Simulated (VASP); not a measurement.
# Ni (Fm-3m) in VASP: single point with LDA

Aim: the single point of Ni with LDA.

Everything below comes from runs of VASP 6.6.1. Logs are shortened: lines on timing, memory, paths and dates and some standing lists are left out, and cuts for length are marked.

## (1) The cell of the first run

Symmetry: Fm-3m, No. 225, cubic system. The conventional cell has a = 3.533 Å, b = 3.533 Å, c = 3.533 Å, α = 90.00°, β = 90.00°, γ = 90.00°. Ni (site symmetry m-3m) has 12 Ni at 2.50 Å within 3.3 Å.

## (2) Single point, LDA, collinear spin, ferromagnetic start

INCAR

```
SYSTEM = Ni
  PREC = Accurate
  ENCUT = 520
  EDIFF = 1E-6
  ISMEAR = -1
  SIGMA = 0.1
  LREAL = .False.
  LASPH = .True.
  NELM = 150
  ALGO = Normal
  ISIF = 2
  LWAVE = .False.
  LCHARG = .False.
  ISPIN = 2
  MAGMOM = 2 2
  LORBIT = 11
  LMAXMIX = 4
  NBANDS = 21
```

KPOINTS

```
Automatic mesh
0
Gamma
  14 7 14
  0 0 0
```

POSCAR

```
Ni
1.0
    0.0000000000      1.7664000000      1.7664000000
    3.5328000000      0.0000000000      3.5328000000
    1.7664000000      1.7664000000      0.0000000000
Ni
2
Direct
    0.0000000000      0.0000000000      0.0000000000
    0.0000000000      0.5000000000      0.0000000000
```

Potentials or basis: VASP PAW LDA potentials, release 64 (Ni).

Run with:

```bash
> cat potpaw_LDA.64/Ni/POTCAR > POTCAR
> mpirun -np 1 vasp_std > vasp.out
```

OUTCAR:

```text
SYSTEM = Ni
   PREC = Accurate
   ENCUT = 520
   EDIFF = 1E-6
   ISMEAR = -1
   LREAL = .False.
   LASPH = .True.
   NELM = 150
   ISIF = 2
   ISPIN = 2
   LORBIT = 11

 ion  position               nearest neighbor table
   1  0.000  0.000  0.000-   2 2.50   2 2.50   2 2.50   2 2.50   2 2.50   2 2.50
   2  0.000  0.500  0.000-   1 2.50   1 2.50   1 2.50   1 2.50   1 2.50   1 2.50

  LATTYP: Found a trigonal (rhomboedric) cell.
 ALAT       =     4.3267786817
 COS(alpha) =     0.8333333333

  Lattice vectors:

 A1 = (   1.7664000000,  -3.5328000000,   1.7664000000)
 A2 = (   3.5328000000,  -1.7664000000,   1.7664000000)
 A3 = (   1.7664000000,  -1.7664000000,   3.5328000000)

Analysis of symmetry for initial positions (statically):
=====================================================================
 Subroutine PRICEL returns following result:

  LATTYP: Found a face centered cubic cell.
 ALAT       =     3.5328000000

  Lattice vectors:

 A1 = (   0.0000000000,   1.7664000000,   1.7664000000)
 A2 = (   1.7664000000,   0.0000000000,   1.7664000000)
 A3 = (   1.7664000000,   1.7664000000,   0.0000000000)

   2 primitive cells build up your supercell.

 Routine SETGRP: Setting up the symmetry group for a
 trigonal (rhombohedral) supercell.

 Subroutine GETGRP returns: Found 12 space group operations
 (whereof 12 operations were pure point group operations)
 out of a pool of 12 trial point group operations.

The static configuration has the point symmetry D_3d.

Analysis of symmetry for dynamics (positions and initial velocities):
=====================================================================
 Subroutine PRICEL returns following result:

  LATTYP: Found a face centered cubic cell.
 ALAT       =     3.5328000000

  Lattice vectors:

 A1 = (   0.0000000000,   1.7664000000,   1.7664000000)
 A2 = (   1.7664000000,   0.0000000000,   1.7664000000)
 A3 = (   1.7664000000,   1.7664000000,   0.0000000000)

   2 primitive cells build up your supercell.

 Routine SETGRP: Setting up the symmetry group for a
 trigonal (rhombohedral) supercell.

 Subroutine GETGRP returns: Found 12 space group operations
 (whereof 12 operations were pure point group operations)
 out of a pool of 12 trial point group operations.

The dynamic configuration has the point symmetry D_3d.

Analysis of structural, dynamic, and magnetic symmetry:
=====================================================================
 Subroutine PRICEL returns following result:

  LATTYP: Found a face centered cubic cell.
 ALAT       =     3.5328000000

  Lattice vectors:

 A1 = (   0.0000000000,   1.7664000000,   1.7664000000)
 A2 = (   1.7664000000,   0.0000000000,   1.7664000000)
 A3 = (   1.7664000000,   1.7664000000,   0.0000000000)

   2 primitive cells build up your supercell.

 Routine SETGRP: Setting up the symmetry group for a
 trigonal (rhombohedral) supercell.

 Subroutine GETGRP returns: Found 12 space group operations
 (whereof 12 operations were pure point group operations)
 out of a pool of 12 trial point group operations.

The overall configuration has the point symmetry D_3d.

 Subroutine INISYM returns: Found 12 space group operations
 (whereof 12 operations are pure point group operations),
 and found     2 'primitive' translations

----------------------------------------------------------------------------------------

                                     Primitive cell

  volume of cell :      11.0229

  direct lattice vectors                    reciprocal lattice vectors
     0.000000000  1.766400000  1.766400000    -0.283061594  0.283061594  0.283061594
     1.766400000  0.000000000  1.766400000     0.283061594 -0.283061594  0.283061594
     1.766400000  1.766400000  0.000000000     0.283061594  0.283061594 -0.283061594

  length of vectors
     2.498066837  2.498066837  2.498066837     0.490277063  0.490277063  0.490277063

  position of ions in fractional coordinates (direct lattice)
     0.000000000  0.000000000  0.000000000

  ion indices of the primitive-cell ions
   primitive index   ion index
                 1           1

----------------------------------------------------------------------------------------

 KPOINTS: Automatic mesh

Automatic generation of k-mesh.
 Grid dimensions read from file:
 generate k-points for:   14    7   14

 Generating k-lattice:

  Cartesian coordinates                     Fractional coordinates (reciprocal lattice)
    -0.020218685  0.020218685  0.020218685     0.071428571  0.000000000  0.000000000
     0.020218685 -0.020218685  0.020218685     0.000000000  0.142857143  0.000000000
     0.020218685  0.020218685 -0.020218685     0.000000000  0.000000000  0.071428571

  Length of vectors
     0.035019790  0.035019790  0.035019790

  Shift w.r.t. Gamma in fractional coordinates (k-lattice)
     0.000000000  0.000000000  0.000000000

 -----------------------------------------------------------------------------
|                                                                             |
|           W    W    AA    RRRRR   N    N  II  N    N   GGGG   !!!           |
|           W    W   A  A   R    R  NN   N  II  NN   N  G    G  !!!           |
|           W    W  A    A  R    R  N N  N  II  N N  N  G       !!!           |
|           W WW W  AAAAAA  RRRRR   N  N N  II  N  N N  G  GGG   !            |
|           WW  WW  A    A  R   R   N   NN  II  N   NN  G    G                |
|           W    W  A    A  R    R  N    N  II  N    N   GGGG   !!!           |
|                                                                             |
|     Your reciprocal lattice and k-lattice belong to different lattice       |
|     classes:                                                                |
|                                                                             |
|        The reciprocal lattice is rhombohedral (trigonal),                   |
|        whereas your k-lattice is body-centered cubic.                       |
|                                                                             |
|     Results are often still useful ...                                      |
|                                                                             |
 -----------------------------------------------------------------------------

 Subroutine IBZKPT returns following result:
 ===========================================

 Found    144 irreducible k-points:

 Following reciprocal coordinates:
            Coordinates               Weight
  0.000000  0.000000  0.000000      1.000000
  0.071429  0.000000  0.000000      6.000000
  0.142857  0.000000  0.000000      6.000000
  0.214286  0.000000  0.000000      6.000000
  0.285714  0.000000  0.000000      6.000000
  0.357143  0.000000  0.000000      6.000000
[... 16 lines left out ...]
  0.000000  0.285714  0.000000      2.000000
  0.071429  0.285714  0.000000      6.000000
 [... further k-points ...]
   k-points           NKPTS =    144   k-points in BZ     NKDIM =    144   number of bands    NBANDS=     21
   number of dos      NEDOS =    301   number of ions     NIONS =      2
   total plane-waves  NPLWV =  16000
   dimension x,y,z NGX =    20 NGY =   40 NGZ =   20
   dimension x,y,z NGXF=    40 NGYF=   80 NGZF=   40
   ions per type =               2
   NGX,Y,Z   is equivalent  to a cutoff of  13.31, 13.31, 13.31 a.u.
   NGXF,Y,Z  is equivalent  to a cutoff of  26.62, 26.62, 26.62 a.u.
 SYSTEM =  Ni
   PREC   = accura    normal or accurate (medium, high low for compatibility)
   ISTART =      0    job   : 0-new  1-cont  2-samecut
   ICHARG =      2    charge: 1-file 2-atom 10-const
   ISPIN  =      2    spin polarized calculation?
   LNONCOLLINEAR =      F non collinear calculations
   LSORBIT =      F    spin-orbit coupling
   LASPH  =      T    aspherical Exc in radial PAW
   ENCUT  =  520.0 eV  38.22 Ry    6.18 a.u.   4.64  9.29  4.64*2*pi/ulx,y,z
   NELM   =    150;   NELMIN=  2; NELMDL= -5     # of ELM steps
   EDIFF  = 0.1E-05   stopping-criterion for ELM
   LREAL  =      F    real-space projection
[... 7 lines left out ...]
   TEBEG  =    0.0;   TEEND  =   0.0 temperature during run
   PSTRESS=    0.0 pullay stress
   NELECT =      20.0000    total number of electrons
   NUPDOWN=      -1.0000    fix difference up-down
   EMIN   =  10.00;   EMAX   =-10.00  energy-range for DOS
   EFERMI =   0.00;   METHOD = LEGACY
   ISMEAR =    -1;   SIGMA  =   0.10  broadening in eV -4-tet -1-fermi 0-gaus
   EFERMI_NEDOS =   21; number of points for ismear=-14 and -15
   IALGO  =     38    algorithm
   IMIX   =      4    mixing-type and parameters
     AMIX     =   0.40;   BMIX     =  1.00
     AMIX_MAG =   1.60;   BMIX_MAG =  1.00
  volume/ion in A,a.u.               =      11.02        74.39
  Fermi-wavevector in a.u.,A,eV,Ry     =   1.584805  2.994847 34.172477  2.511606
  Thomas-Fermi vector in A             =   2.684366
   LORBIT       =     11    0 simple, 1 ext, 2 COOP (PROOUT), +10 PAW based schemes
   GGA     = CA    functional components
   LHFCALC =     F    Hartree Fock is set to
   AEXX    =    0.0000 exact exchange contribution
   IVDW    =     0    specifies the selected vdW correction
   LEPSILON=     F    determine dielectric tensor
   LRPA    =     F    only Hartree local field effects (RPA)
 spin polarized calculation
  energy-cutoff  :      520.00
  volume of cell :       22.05
 maximum number of plane-waves:       609
   NGX =  9   NGY = 19   NGZ =  9

 number of electron      20.0000020 magnetization       1.1018775

 Free energy of the ion-electron system (eV)
  ---------------------------------------------------
  ext. energy  EPLUGINS =         0.00000000
  ---------------------------------------------------
  free energy    TOTEN  =       -13.08801240 eV

  energy without entropy =      -12.96734847  energy(sigma->0) =      -13.02768043

 E-fermi :   8.8186     XC(G=0): -13.5347

 val. band max:        8.8148087620   @ k =  -0.2143   0.2857   0.0000
 cond. band min:       8.8399038996   @ k =  -0.0714   0.2857   0.0714
 fundamental gap:      0.0250951377
 Fermi energy:         8.8185828470

 spin component 1

 k-point     1 :       0.0000    0.0000    0.0000
  band No.  band energies     occupation
      1      -0.0490      1.00000
      2       4.1466      1.00000
      3       6.5530      1.00000
      4       6.5530      1.00000
      5       6.5605      1.00000
      6       6.5605      1.00000
[... 13 lines left out ...]
     20      36.1640      0.00000
     21      36.1995      0.00000

 k-point     2 :       0.0714    0.0000    0.0000
  band No.  band energies     occupation
      1       0.1484      1.00000
      2       4.2507      1.00000
      3       6.4723      1.00000
      4       6.5100      1.00000
      5       6.6042      1.00000
      6       6.6042      1.00000
[... 520 lines left out ...]
 k-point    24 :       0.0714    0.2857    0.0000
  band No.  band energies     occupation
      1       0.6646      1.00000
      2       3.9523      1.00000
      3       6.3474      1.00000
      4       6.5744      1.00000
      5       6.6922      1.00000
      6       6.7296      1.00000
[... 13 lines left out ...]
     20      35.7732      0.00000
     21      36.8396      0.00000

 [... further k-points ...]

 spin component 2

 k-point     1 :       0.0000    0.0000    0.0000
  band No.  band energies     occupation
      1      -0.0154      1.00000
      2       4.4904      1.00000
      3       7.0624      1.00000
      4       7.0624      1.00000
      5       7.1202      1.00000
      6       7.1202      1.00000
[... 13 lines left out ...]
     20      36.2094      0.00000
     21      36.3126      0.00000

 k-point     2 :       0.0714    0.0000    0.0000
  band No.  band energies     occupation
      1       0.1823      1.00000
      2       4.5955      1.00000
      3       6.9631      1.00000
      4       7.0651      1.00000
      5       7.1434      1.00000
      6       7.1652      1.00000
[... 520 lines left out ...]
 k-point    24 :       0.0714    0.2857    0.0000
  band No.  band energies     occupation
      1       0.6995      1.00000
      2       4.1832      1.00000
      3       6.8920      1.00000
      4       7.0656      1.00000
      5       7.1541      1.00000
      6       7.2082      1.00000
[... 13 lines left out ...]
     20      35.8110      0.00000
     21      36.9464      0.00000

 [... further k-points ...]

------------------------ aborting loop because EDIFF is reached ----------------------------------------

  FORCE on cell =-STRESS in cart. coord.  units (eV):
  Direction    XX          YY          ZZ          XY          YZ          ZX
  --------------------------------------------------------------------------------------
  -------------------------------------------------------------------------------------
  Total       -2.5770456     -2.5770456     -2.5770456      0.0000004      0.0000004     -0.0000004
  in kB     -187.2860937   -187.2860937   -187.2860937      0.0000322      0.0000322     -0.0000322
  external PRESSURE =    -187.2860937 kB  Pullay stress =       0.0000000 kB

 VOLUME and BASIS-vectors are now :
 -----------------------------------------------------------------------------
  energy-cutoff  :      520.00
  volume of cell :       22.05
      direct lattice vectors                 reciprocal lattice vectors
     0.000000000  1.766400000  1.766400000    -0.283061594  0.283061594  0.283061594
     3.532800000  0.000000000  3.532800000     0.141530797 -0.141530797  0.141530797
     1.766400000  1.766400000  0.000000000     0.283061594  0.283061594 -0.283061594

 POSITION                                       TOTAL-FORCE (eV/Angst)
 -----------------------------------------------------------------------------------
      0.00000      0.00000      0.00000         0.000000      0.000000      0.000000
      1.76640      0.00000      1.76640        -0.000000     -0.000000      0.000000
 -----------------------------------------------------------------------------------
    total drift:                               -0.000000      0.000000     -0.000000

  FREE ENERGIE OF THE ION-ELECTRON SYSTEM (eV)
  ---------------------------------------------------
  free  energy   TOTEN  =       -13.0880124034 eV

  energy  without entropy=      -12.9673484654  energy(sigma->0) =      -13.02768043

 total charge

# of ion       s       p       d       tot
------------------------------------------
    1        0.493   0.484   8.321   9.298
    2        0.493   0.484   8.321   9.298
--------------------------------------------------
tot          0.986   0.968  16.642  18.596

 magnetization (x)

# of ion       s       p       d       tot
------------------------------------------
    1       -0.006  -0.018   0.580   0.557
    2       -0.006  -0.018   0.580   0.557
--------------------------------------------------
tot         -0.011  -0.035   1.161   1.114
```

It took 2.2 min on 1 thread of Intel Xeon 8481C, shared host; peak memory 0.21 GiB.

Results:

```
Free energy                                           : -13.0880 eV
Pressure                                              : -18.7 GPa
Net moment                                            : 1.10 μB per cell
Site moments                                          : Ni +0.56 μB
Valence electrons inside the program's atomic spheres : Ni 9.30
```

Caveat: the cell stands under tension.
